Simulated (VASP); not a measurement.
Runs of VASP 6.6.1 on YbB2. Symmetry: P6/mmm, No. 191, hexagonal system. Conventional cell: a = 3.250 Å, b = 3.250 Å, c = 3.732 Å, α = 90.00°, β = 90.00°, γ = 120.00°. Yb (site symmetry 6/mmm) has 12 B at 2.65 Å and 6 Yb at 3.25 Å within 3.5 Å. Within 2.5 Å of B (site symmetry -6m2) lie 3 B at 1.88 Å. 

```tsv
level	k mesh	smearing	gap on the mesh (eV)	pressure (GPa)	moment (μB)
r2SCAN	11 × 11 × 8	fermi-dirac 0.05 eV	none	1.8	0.33
PBE	8 × 8 × 6	gaussian 0.1 eV	none	(a)	0.01
PBE	8 × 8 × 7	methfessel-paxton 0.1 eV	none	(b)	0.08
r2SCAN	8 × 8 × 7	fermi-dirac 0.05 eV	none	2.3	(c)
```

Alike in all rows: task single point; potentials or basis VASP PAW PBE potentials, release 64 (Yb, B); spin collinear, ferromagnetic start; cell as given; cutoff (eV) 520.

Q: Estimate the missing entries.

A: (a) 2.7; (b) 3.0; (c) 0.36.

Caveats: spin-orbit coupling is left out, which moves the levels of the heavy elements; the PAW data sets were made with another functional, which shifts forces and pressure a little (at least some runs); the stress differs along the axes, from -0 to 8 GPa (at least some runs); the stress differs along the axes, from -1 to 7 GPa (at least some runs); the stress differs along the axes, from 0 to 9 GPa (at least some runs).

A k mesh can miss the band edges, and the runs leave out spin-orbit coupling on Yb.

A gap of «none» marks levels without a gap at the run's occupations.

Wall time of the runs with 3 atoms in the input: PBE single point (2 runs), 91 s to 1.9 min each; r2SCAN single point (2 runs), 5.8 to 9.5 min each. They ran on one MPI rank of Intel Xeon 6975P-C (Granite Rapids). Launch command: `mpirun -np 1 vasp_std > vasp.out`. Each time covers all that its run computed. The hosts were shared, so the times are rough.
